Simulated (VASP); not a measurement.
# SnGe5Te6 (P4/mmm) in VASP: a series of runs, part 2 of 2

VASP 6.6.1. Earlier steps stand in the parts before.

## Step 3: Single point, PBE

This run uses another cell than the first one, of 28.27 Å³/atom.

INCAR reads:

```
SYSTEM = SnGe5Te6
  PREC = Accurate
  ENCUT = 500
  EDIFF = 1E-6
  ISMEAR = 0
  SIGMA = 0.1
  LREAL = .False.
  LASPH = .True.
  NELM = 120
  ALGO = Normal
  ISIF = 2
  LWAVE = .False.
  LCHARG = .False.
  GGA = PE
  NBANDS = 72
  GGA_COMPAT = .False.
```

KPOINTS reads:

```
Automatic mesh
0
Gamma
  4 4 1
  0 0 0
```

POSCAR reads:

```
SnGe5Te6
1.0
    4.3392157851      0.0000000000      0.0000000000
    0.0000000000      4.3392157851      0.0000000000
    0.0000000000      0.0000000000     18.0148548534
Sn Ge Te
1 5 6
Direct
    0.0000000000      0.0000000000      0.0000000000
    0.5000000000      0.5000000000      0.1696975245
    0.0000000000      0.0000000000      0.3358912499
    0.5000000000      0.5000000000      0.5000000000
    0.0000000000      0.0000000000      0.6641087501
    0.5000000000      0.5000000000      0.8303024755
    0.0000000000      0.0000000000      0.1732303131
    0.5000000000      0.5000000000      0.3342266818
    0.0000000000      0.0000000000      0.5000000000
    0.5000000000      0.5000000000      0.6657733182
    0.0000000000      0.0000000000      0.8267696869
    0.5000000000      0.5000000000      0.0000000000
```

Potentials or basis: VASP PAW PBE potentials, release 64 (Sn_d, Ge_d, Te).

Started as:

```sh
$ cat potpaw_PBE.64/Sn_d/POTCAR potpaw_PBE.64/Ge_d/POTCAR potpaw_PBE.64/Te/POTCAR > POTCAR
$ mpirun -np 1 vasp_std > vasp.out
```

OUTCAR:

```text
SYSTEM = SnGe5Te6
   PREC = Accurate
   ENCUT = 500
   EDIFF = 1E-6
   ISMEAR = 0
   LREAL = .False.
   LASPH = .True.
   NELM = 120
   ISIF = 2
   GGA = PE

 ion  position               nearest neighbor table
   1  0.000  0.000  0.000-  12 3.07  12 3.07  12 3.07  12 3.07   7 3.12  11 3.12
   2  0.500  0.500  0.170-   8 2.96  12 3.06   7 3.07   7 3.07   7 3.07   7 3.07
   3  0.000  0.000  0.336-   7 2.93   9 2.96   8 3.07   8 3.07   8 3.07   8 3.07
   4  0.500  0.500  0.500-   8 2.99  10 2.99   9 3.07   9 3.07   9 3.07   9 3.07
   5  0.000  0.000  0.664-  11 2.93   9 2.96  10 3.07  10 3.07  10 3.07  10 3.07
   6  0.500  0.500  0.830-  10 2.96  12 3.06  11 3.07  11 3.07  11 3.07  11 3.07
   7  0.000  0.000  0.173-   3 2.93   2 3.07   2 3.07   2 3.07   2 3.07   1 3.12
   8  0.500  0.500  0.334-   2 2.96   4 2.99   3 3.07   3 3.07   3 3.07   3 3.07
   9  0.000  0.000  0.500-   3 2.96   5 2.96   4 3.07   4 3.07   4 3.07   4 3.07
  10  0.500  0.500  0.666-   6 2.96   4 2.99   5 3.07   5 3.07   5 3.07   5 3.07
  11  0.000  0.000  0.827-   5 2.93   6 3.07   6 3.07   6 3.07   6 3.07   1 3.12
  12  0.500  0.500  0.000-   2 3.06   6 3.06   1 3.07   1 3.07   1 3.07   1 3.07

  LATTYP: Found a simple tetragonal cell.
 ALAT       =     4.3392157851
 C/A-ratio  =     4.1516383940

  Lattice vectors:

 A1 = (   4.3392157851,   0.0000000000,   0.0000000000)
 A2 = (   0.0000000000,   4.3392157851,   0.0000000000)
 A3 = (   0.0000000000,   0.0000000000,  18.0148548534)

Analysis of symmetry for initial positions (statically):
=====================================================================
 Subroutine PRICEL returns:
 Original cell was already a primitive cell.

 Routine SETGRP: Setting up the symmetry group for a
 simple tetragonal supercell.

 Subroutine GETGRP returns: Found 16 space group operations
 (whereof 16 operations were pure point group operations)
 out of a pool of 16 trial point group operations.

The static configuration has the point symmetry D_4h.

Analysis of symmetry for dynamics (positions and initial velocities):
[... 146 lines left out ...]
  volume of cell :      339.20
 maximum number of plane-waves:      8630
 NGX is ok and might be reduce to    32
   NGX = 15   NGY = 15   NGZ = 65

 number of electron     119.9999935 magnetization

 Free energy of the ion-electron system (eV)
  ---------------------------------------------------
  ext. energy  EPLUGINS =         0.00000000
  ---------------------------------------------------
  free energy    TOTEN  =       -46.65027085 eV

  energy without entropy =      -46.65026764  energy(sigma->0) =      -46.65026925

 E-fermi :   6.0568     XC(G=0):  -9.6555

 val. band max:        5.7789225986   @ k =   0.0000   0.0000   0.0000
 cond. band min:       6.3466386912   @ k =   0.5000   0.0000   0.0000
 fundamental gap:      0.5677160926
 Fermi energy:         6.0567508245

 k-point     1 :       0.0000    0.0000    0.0000
  band No.  band energies     occupation
      1     -19.0748      2.00000
      2     -19.0728      2.00000
      3     -19.0636      2.00000
      4     -19.0598      2.00000
      5     -19.0598      2.00000
      6     -19.0520      2.00000
[... 439 lines left out ...]
     71      10.7431      0.00000
     72      10.7432      0.00000

------------------------ aborting loop because EDIFF is reached ----------------------------------------

  FORCE on cell =-STRESS in cart. coord.  units (eV):
  Direction    XX          YY          ZZ          XY          YZ          ZX
  --------------------------------------------------------------------------------------
  -------------------------------------------------------------------------------------
  Total       -0.2113641     -0.2113641     -0.5477610      0.0000000      0.0000000      0.0000000
  in kB       -0.9983631     -0.9983631     -2.5873097      0.0000000      0.0000000      0.0000000
  external PRESSURE =      -1.5280120 kB  Pullay stress =       0.0000000 kB

 VOLUME and BASIS-vectors are now :
 -----------------------------------------------------------------------------
  energy-cutoff  :      500.00
  volume of cell :      339.20
      direct lattice vectors                 reciprocal lattice vectors
     4.339215785  0.000000000  0.000000000     0.230456389  0.000000000  0.000000000
     0.000000000  4.339215785  0.000000000     0.000000000  0.230456389  0.000000000
     0.000000000  0.000000000 18.014854853     0.000000000  0.000000000  0.055509745

 POSITION                                       TOTAL-FORCE (eV/Angst)
 -----------------------------------------------------------------------------------
      0.00000      0.00000      0.00000         0.000000      0.000000      0.000000
      2.16961      2.16961      3.05708         0.000000      0.000000      0.016362
      0.00000      0.00000      6.05103         0.000000     -0.000000     -0.009212
      2.16961      2.16961      9.00743         0.000000      0.000000      0.000000
      0.00000      0.00000     11.96382         0.000000     -0.000000      0.009212
      2.16961      2.16961     14.95778        -0.000000      0.000000     -0.016362
      0.00000      0.00000      3.12072         0.000000      0.000000     -0.004472
      2.16961      2.16961      6.02105         0.000000     -0.000000     -0.015547
      0.00000      0.00000      9.00743         0.000000      0.000000      0.000000
      2.16961      2.16961     11.99381         0.000000      0.000000      0.015547
      0.00000      0.00000     14.89414         0.000000     -0.000000      0.004472
      2.16961      2.16961      0.00000         0.000000      0.000000      0.000000
 -----------------------------------------------------------------------------------
    total drift:                                0.000000     -0.000000      0.000000

  FREE ENERGIE OF THE ION-ELECTRON SYSTEM (eV)
  ---------------------------------------------------
  free  energy   TOTEN  =       -46.6502708497 eV

  energy  without entropy=      -46.6502676427  energy(sigma->0) =      -46.65026925
```

stdout:

```text
POSCAR found type information on POSCAR SnGeTe
 POSCAR found :  3 types and      12 ions
 scaLAPACK will be used
 LDA part: xc-table for (Slater+PW92), standard interpolation
 POSCAR, INCAR and KPOINTS ok, starting setup
 FFT: planning ... GRIDC
 FFT: planning ... GRID_SOFT
 FFT: planning ... GRID
 WAVECAR not read
 entering main loop
```

It took 3 min on 1 thread of Intel Xeon 8481C, shared host; peak memory 0.44 GiB.

Results:

- Free energy: -46.6503 eV
- Pressure: -0.2 GPa
- Largest force: 0.016 eV/Å
- Band gap on the k mesh: 0.57 eV (least direct gap 0.68 eV)

Forces on the atoms (eV/Å):
```
Sn   0.000  0.000  0.000
Ge   0.000  0.000  0.016
Ge   0.000  0.000 -0.009
Ge   0.000  0.000  0.000
Ge   0.000  0.000  0.009
Ge   0.000  0.000 -0.016
Te   0.000  0.000 -0.004
Te   0.000  0.000 -0.016
Te   0.000  0.000  0.000
Te   0.000  0.000  0.016
Te   0.000  0.000  0.004
Te   0.000  0.000  0.000
```

Stress tensor (GPa, compression positive):
```
-0.10  0.00  0.00
 0.00 -0.10  0.00
 0.00  0.00 -0.26
```

Caveat: spin-orbit coupling is left out, which moves the levels of the heavy elements. A k mesh can miss the band edges.
